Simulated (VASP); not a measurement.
# K (Pm-3m) in VASP: single point with r2SCAN

Aim: the single point of K with r2SCAN.

All numbers are computed with VASP 6.6.1; they aren't measurements. Logs are shortened: lines on timing, memory, paths and dates and some standing lists are left out, and cuts for length are marked.

### 1 The cell of the first run

It takes space group Pm-3m (No. 221, cubic). Conventional cell: a = 4.310 Å, b = 4.310 Å, c = 4.310 Å, α = 90.00°, β = 90.00°, γ = 90.00°. Within 5.7 Å of K (site symmetry m-3m) lie 6 K at 4.31 Å.

This isn't the form of K at room conditions, which is bcc.

### 2 Single point, r2SCAN

File POSCAR:

```
K
1.0
    4.3104394900      0.0000000000      0.0000000000
    0.0000000000      4.3104394900      0.0000000000
    0.0000000000      0.0000000000      4.3104394900
K
1
Direct
    0.0000000000      0.0000000000      0.0000000000
```

File INCAR.step1:

```
PREC     = Accurate       # precision mode
ENCUT    = 520            # plane-wave cutoff, eV
ISMEAR   = 0              # smearing method
SIGMA    = 0.15           # smearing width, eV
LREAL    = False          # projectors in reciprocal space
LASPH    = True           # aspherical terms in the spheres
NELM     = 60             # most SCF steps
NBANDS   = 10             # bands
GGA      = PE             # functional
ALGO     = Normal         # electronic algorithm
EDIFF    = 1E-4           # SCF threshold, eV
LWAVE    = True           # write WAVECAR
LCHARG   = False          # write CHGCAR
```

File INCAR.step2:

```
PREC     = Accurate       # precision mode
ENCUT    = 520            # plane-wave cutoff, eV
EDIFF    = 1E-6           # SCF threshold, eV
ISMEAR   = 0              # smearing method
SIGMA    = 0.15           # smearing width, eV
LREAL    = False          # projectors in reciprocal space
LASPH    = True           # aspherical terms in the spheres
NELM     = 60             # most SCF steps
ALGO     = Normal         # electronic algorithm
ISIF     = 2              # what is computed and relaxed
LWAVE    = False          # write WAVECAR
LCHARG   = True           # write CHGCAR
METAGGA  = R2SCAN         # meta-GGA
LMIXTAU  = True         
LELF     = True           # ELF
LVHAR    = True         
NBANDS   = 10             # bands
ISTART   = 1
```

File KPOINTS:

```
regular mesh
0
Gamma
  12 12 12
```

Potentials or basis: VASP PAW PBE potentials, release 64 (K_sv).

Launch:

```
$ cat potpaw_PBE.64/K_sv/POTCAR > POTCAR
$ cp INCAR.step1 INCAR
$ mpirun -np 1 vasp_std > vasp.out
$ cp INCAR.step2 INCAR
$ mpirun -np 1 vasp_std > vasp.out
```

OUTCAR:

```text
PREC = Accurate
   ENCUT = 520
   EDIFF = 1E-6
   ISMEAR = 0
   LREAL = False
   LASPH = True
   NELM = 60
   ISIF = 2
   METAGGA = R2SCAN
   ISTART = 1

 ion  position               nearest neighbor table
   1  0.000  0.000  0.000-

  LATTYP: Found a simple cubic cell.
 ALAT       =     4.3104394900

  Lattice vectors:

 A1 = (   4.3104394900,   0.0000000000,   0.0000000000)
 A2 = (   0.0000000000,   4.3104394900,   0.0000000000)
 A3 = (   0.0000000000,   0.0000000000,   4.3104394900)

Analysis of symmetry for initial positions (statically):
=====================================================================
 Subroutine PRICEL returns:
 Original cell was already a primitive cell.

 Routine SETGRP: Setting up the symmetry group for a
 simple cubic supercell.

 Subroutine GETGRP returns: Found 48 space group operations
 (whereof 48 operations were pure point group operations)
 out of a pool of 48 trial point group operations.

The static configuration has the point symmetry O_h .

Analysis of symmetry for dynamics (positions and initial velocities):
=====================================================================
 Subroutine PRICEL returns:
 Original cell was already a primitive cell.

 Routine SETGRP: Setting up the symmetry group for a
 simple cubic supercell.

 Subroutine GETGRP returns: Found 48 space group operations
 (whereof 48 operations were pure point group operations)
 out of a pool of 48 trial point group operations.

The dynamic configuration has the point symmetry O_h .

 Subroutine INISYM returns: Found 48 space group operations
 (whereof 48 operations are pure point group operations),
 and found     1 'primitive' translations

----------------------------------------------------------------------------------------

                                     Primitive cell

  volume of cell :      80.0875

  direct lattice vectors                    reciprocal lattice vectors
     4.310439490  0.000000000  0.000000000     0.231994905  0.000000000  0.000000000
     0.000000000  4.310439490  0.000000000     0.000000000  0.231994905  0.000000000
     0.000000000  0.000000000  4.310439490     0.000000000  0.000000000  0.231994905

  length of vectors
     4.310439490  4.310439490  4.310439490     0.231994905  0.231994905  0.231994905

  position of ions in fractional coordinates (direct lattice)
     0.000000000  0.000000000  0.000000000

  ion indices of the primitive-cell ions
   primitive index   ion index
                 1           1

----------------------------------------------------------------------------------------

 KPOINTS: regular mesh

Automatic generation of k-mesh.
 Grid dimensions read from file:
 generate k-points for:   12   12   12

 Generating k-lattice:

  Cartesian coordinates                     Fractional coordinates (reciprocal lattice)
     0.019332909  0.000000000  0.000000000     0.083333333  0.000000000  0.000000000
     0.000000000  0.019332909  0.000000000     0.000000000  0.083333333  0.000000000
     0.000000000  0.000000000  0.019332909     0.000000000  0.000000000  0.083333333

  Length of vectors
     0.019332909  0.019332909  0.019332909

  Shift w.r.t. Gamma in fractional coordinates (k-lattice)
     0.000000000  0.000000000  0.000000000

 Subroutine IBZKPT returns following result:
 ===========================================

 Found     84 irreducible k-points:

 Following reciprocal coordinates:
            Coordinates               Weight
  0.000000  0.000000  0.000000      1.000000
  0.083333  0.000000  0.000000      6.000000
  0.166667  0.000000  0.000000      6.000000
  0.250000  0.000000  0.000000      6.000000
  0.333333  0.000000  0.000000      6.000000
  0.416667  0.000000  0.000000      6.000000
[... 16 lines left out ...]
  0.333333  0.333333  0.000000     12.000000
  0.416667  0.333333  0.000000     24.000000
 [... further k-points ...]
   k-points           NKPTS =     84   k-points in BZ     NKDIM =     84   number of bands    NBANDS=     10
   number of dos      NEDOS =    301   number of ions     NIONS =      1
   total plane-waves  NPLWV =  32768
   dimension x,y,z NGX =    32 NGY =   32 NGZ =   32
   dimension x,y,z NGXF=    64 NGYF=   64 NGZF=   64
   ions per type =               1
   NGX,Y,Z   is equivalent  to a cutoff of  12.34, 12.34, 12.34 a.u.
   NGXF,Y,Z  is equivalent  to a cutoff of  24.68, 24.68, 24.68 a.u.
 SYSTEM =  unknown system
   PREC   = accura    normal or accurate (medium, high low for compatibility)
   ISTART =      1    job   : 0-new  1-cont  2-samecut
   ICHARG =      0    charge: 1-file 2-atom 10-const
   ISPIN  =      1    spin polarized calculation?
   LNONCOLLINEAR =      F non collinear calculations
   LSORBIT =      F    spin-orbit coupling
   LASPH  =      T    aspherical Exc in radial PAW
   ENCUT  =  520.0 eV  38.22 Ry    6.18 a.u.   8.01  8.01  8.01*2*pi/ulx,y,z
   NELM   =     60;   NELMIN=  2; NELMDL=  0     # of ELM steps
   EDIFF  = 0.1E-05   stopping-criterion for ELM
   LREAL  =      F    real-space projection
   EDIFFG = 0.1E-04   stopping-criterion for IOM
   NSW    =      0    number of steps for IOM
   IBRION =     -1    ionic relax: 0-MD 1-quasi-New 2-CG
   NFREE  =      0    steps in history (QN), initial steepest desc. (CG)
   ISIF   =      2    stress and relaxation
   ISYM   =      2    0-nonsym 1-usesym 2-fastsym
   POTIM  = 0.5000    time-step for ionic-motion
   TEBEG  =    0.0;   TEEND  =   0.0 temperature during run
   PSTRESS=    0.0 pullay stress
   NELECT =       9.0000    total number of electrons
   NUPDOWN=      -1.0000    fix difference up-down
   EMIN   =  10.00;   EMAX   =-10.00  energy-range for DOS
   EFERMI =   0.00;   METHOD = LEGACY
   ISMEAR =     0;   SIGMA  =   0.15  broadening in eV -4-tet -1-fermi 0-gaus
   EFERMI_NEDOS =   21; number of points for ismear=-14 and -15
   IALGO  =     38    algorithm
   IMIX   =      4    mixing-type and parameters
     AMIX     =   0.40;   BMIX     =  1.00
     AMIX_MAG =   1.60;   BMIX_MAG =  1.00
  volume/ion in A,a.u.               =      80.09       540.46
  Fermi-wavevector in a.u.,A,eV,Ry     =   0.790013  1.492908  8.491671  0.624120
  Thomas-Fermi vector in A             =   1.895269
   LORBIT       =      0    0 simple, 1 ext, 2 COOP (PROOUT), +10 PAW based schemes
   METAGGA = R2SCAN    functional components
   LHFCALC =     F    Hartree Fock is set to
   AEXX    =    0.0000 exact exchange contribution
   IVDW    =     0    specifies the selected vdW correction
   LEPSILON=     F    determine dielectric tensor
   LRPA    =     F    only Hartree local field effects (RPA)
 non-spin polarized calculation
 Gauss-broadening in eV      SIGMA  =   0.15
  energy-cutoff  :      520.00
  volume of cell :       80.09
 maximum number of plane-waves:      2200
   NGX = 17   NGY = 17   NGZ = 17

 number of electron       9.0000003 magnetization

 Free energy of the ion-electron system (eV)
  ---------------------------------------------------
  ext. energy  EPLUGINS =         0.00000000
  ---------------------------------------------------
  free energy    TOTEN  =        -5.90725883 eV

  energy without entropy =       -5.89836022  energy(sigma->0) =       -5.90280952

 E-fermi :  -0.2027     XC(G=0):  -5.6828

 val. band max:       -0.2562760822   @ k =   0.4167   0.2500   0.0000
 cond. band min:      -0.2006327562   @ k =   0.4167   0.2500   0.0833
 fundamental gap:      0.0556433260
 Fermi energy:        -0.2027388487

 k-point     1 :       0.0000    0.0000    0.0000
  band No.  band energies     occupation
      1     -34.1296      2.00000
      2     -16.7939      2.00000
      3     -16.7939      2.00000
      4     -16.7939      2.00000
      5      -2.3905      2.00000
      6       3.0018      0.00000
      7       3.0018      0.00000
      8       6.4420      0.00000
      9       6.4420      0.00000
     10       6.4420      0.00000

 k-point     2 :       0.0833    0.0000    0.0000
  band No.  band energies     occupation
      1     -34.1294      2.00000
      2     -16.7995      2.00000
      3     -16.7935      2.00000
      4     -16.7935      2.00000
      5      -2.3221      2.00000
      6       2.9228      0.00000
      7       3.0378      0.00000
      8       6.0735      0.00000
      9       6.0735      0.00000
     10       6.3662      0.00000

 k-point     3 :       0.1667    0.0000    0.0000
  band No.  band energies     occupation
      1     -34.1286      2.00000
      2     -16.8145      2.00000
      3     -16.7921      2.00000
      4     -16.7921      2.00000
      5      -2.1187      2.00000
      6       2.6312      0.00000
      7       3.1414      0.00000
      8       5.6690      0.00000
      9       5.6690      0.00000
     10       6.0063      0.00000

 k-point     4 :       0.2500    0.0000    0.0000
  band No.  band energies     occupation
      1     -34.1276      2.00000
      2     -16.8350      2.00000
      3     -16.7904      2.00000
      4     -16.7904      2.00000
      5      -1.7864      2.00000
      6       2.0808      0.00000
      7       3.2971      0.00000
      8       5.3317      0.00000
      9       5.3317      0.00000
     10       5.9893      0.00000

 k-point     5 :       0.3333    0.0000    0.0000
  band No.  band energies     occupation
      1     -34.1266      2.00000
      2     -16.8553      2.00000
      3     -16.7886      2.00000
      4     -16.7886      2.00000
      5      -1.3341      2.00000
      6       1.3649      0.00000
      7       3.4745      0.00000
      8       5.0793      0.00000
      9       5.0793      0.00000
     10       6.2982      0.00000

 k-point     6 :       0.4167    0.0000    0.0000
  band No.  band energies     occupation
      1     -34.1259      2.00000
      2     -16.8701      2.00000
      3     -16.7873      2.00000
      4     -16.7873      2.00000
      5      -0.7735      2.00000
      6       0.6071      0.00000
      7       3.6231      0.00000
      8       4.9232      0.00000
      9       4.9232      0.00000
     10       6.5773      0.00000
[... 183 lines left out ...]
 k-point    21 :       0.4167    0.2500    0.0000
  band No.  band energies     occupation
      1     -34.1239      2.00000
      2     -16.8648      2.00000
      3     -16.8265      2.00000
      4     -16.7839      2.00000
      5      -0.2563      1.38627
      6       1.0979      0.00000
      7       3.1425      0.00000
      8       3.8904      0.00000
      9       5.1309      0.00000
     10       5.8062      0.00000

 k-point    22 :       0.5000    0.2500    0.0000
  band No.  band energies     occupation
      1     -34.1237      2.00000
      2     -16.8700      2.00000
      3     -16.8259      2.00000
      4     -16.7834      2.00000
      5       0.2233      0.00006
      6       0.5491      0.00000
      7       3.4537      0.00000
      8       3.5947      0.00000
      9       5.0857      0.00000
     10       5.8225      0.00000

 k-point    23 :       0.3333    0.3333    0.0000
  band No.  band energies     occupation
      1     -34.1237      2.00000
      2     -16.8486      2.00000
      3     -16.8470      2.00000
      4     -16.7834      2.00000
      5      -0.3750      1.89559
      6       2.0340      0.00000
      7       2.2612      0.00000
      8       3.9196      0.00000
      9       5.2982      0.00000
     10       5.5774      0.00000

 k-point    24 :       0.4167    0.3333    0.0000
  band No.  band energies     occupation
      1     -34.1229      2.00000
      2     -16.8621      2.00000
      3     -16.8460      2.00000
      4     -16.7822      2.00000
      5       0.1096      0.00324
      6       1.4559      0.00000
      7       2.5603      0.00000
      8       3.5689      0.00000
      9       5.2454      0.00000
     10       5.5485      0.00000

 [... further k-points ...]

------------------------ aborting loop because EDIFF is reached ----------------------------------------

  FORCE on cell =-STRESS in cart. coord.  units (eV):
  Direction    XX          YY          ZZ          XY          YZ          ZX
  --------------------------------------------------------------------------------------
  -------------------------------------------------------------------------------------
  Total       -0.0159108     -0.0159108     -0.0159108      0.0000000     -0.0000000     -0.0000000
  in kB       -0.3183014     -0.3183014     -0.3183014      0.0000000     -0.0000000     -0.0000000
  external PRESSURE =      -0.3183014 kB  Pullay stress =       0.0000000 kB

 VOLUME and BASIS-vectors are now :
 -----------------------------------------------------------------------------
  energy-cutoff  :      520.00
  volume of cell :       80.09
      direct lattice vectors                 reciprocal lattice vectors
     4.310439490  0.000000000  0.000000000     0.231994905  0.000000000  0.000000000
     0.000000000  4.310439490  0.000000000     0.000000000  0.231994905  0.000000000
     0.000000000  0.000000000  4.310439490     0.000000000  0.000000000  0.231994905

 POSITION                                       TOTAL-FORCE (eV/Angst)
 -----------------------------------------------------------------------------------
      0.00000      0.00000      0.00000         0.000000      0.000000      0.000000
 -----------------------------------------------------------------------------------
    total drift:                                0.000000      0.000000      0.000000

  FREE ENERGIE OF THE ION-ELECTRON SYSTEM (eV)
  ---------------------------------------------------
  free  energy   TOTEN  =        -5.9072588276 eV

  energy  without entropy=       -5.8983602185  energy(sigma->0) =       -5.90280952
```

Run time: 2.2 min. Hardware: 1 thread of Intel Xeon 8481C, shared host; peak memory 0.22 GiB.

What came out:

```yaml
Free_energy: -5.9073 eV
Pressure: 0.0 GPa
Band_gap_on_the_k_mesh: zero (an odd number of electrons rules out a gap without spin polarisation)
```

Levels at points of the mesh, in eV from the Fermi level:
| k point | band 1 | band 2 | band 3 | band 4 | band 5 | band 6 | band 7 | band 8 |
| --- | --- | --- | --- | --- | --- | --- | --- | --- |
| (0.00, 0.00, 0.00) | -33.93 | -16.59 | -16.59 | -16.59 | -2.19 | 3.20 | 3.20 | 6.64 |
| (0.50, 0.00, 0.00) | -33.92 | -16.67 | -16.58 | -16.58 | 0.06 | 0.11 | 3.89 | 5.07 |
| (0.50, 0.50, 0.00) | -33.92 | -16.66 | -16.66 | -16.58 | 1.15 | 2.28 | 2.28 | 2.49 |
| (0.50, 0.50, 0.50) | -33.92 | -16.65 | -16.65 | -16.65 | 2.46 | 2.46 | 2.46 | 4.48 |

Caveat: the PAW data sets were made with another functional, which shifts forces and pressure a little.

The gap in the log of VASP goes by the Fermi energy; the results here count the filled bands.